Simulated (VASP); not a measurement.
NiSO, 3 atoms in the cell. The cell holds a slab with vacuum, 3 atoms: a = 3.414 Å, b = 3.414 Å, c = 29.097 Å, α = 90.00°, β = 90.00°, γ = 120.00°. 

| Quantity | Value |
| --- | --- |
| Program | VASP 6.6.1 |
| Task | single point |
| Functional | HSE06 |
| Potentials or basis | VASP PAW PBE potentials, release 64 (Ni, O, S) |
| Cutoff | 520 eV |
| k mesh | 6 × 6 × 1 |
| Occupations | gaussian, width 0.01 eV |
| Spin | no spin polarisation |
| Dipole correction | yes |
| Grid for exact exchange (PRECFOCK) | Normal |
| Further INCAR settings | ALGO = Normal; EDIFF = 1e-06; NBANDS = 18 |
| Share of exact exchange | 0.25 |
| Screening parameter | 0.2079 1/Å |

Potentials or basis: VASP PAW PBE potentials, release 64 (Ni, O, S).

The run is started by

```bash
$ cat potpaw_PBE.64/Ni/POTCAR potpaw_PBE.64/O/POTCAR potpaw_PBE.64/S/POTCAR > POTCAR
$ cp INCAR.step1 INCAR
$ mpirun -np 1 vasp_std > vasp.out
$ cp INCAR.step2 INCAR
$ mpirun -np 1 vasp_std > vasp.out
```

Hardware: 1 thread of Intel Xeon 8259CL, with other jobs on the host.

**Question.** How long does it take, and how much memory?

**Answer.** Run time: 55 min on 1 thread of Intel Xeon 8259CL, on a shared host, peak memory 0.59 GiB. Counts: k points 7.
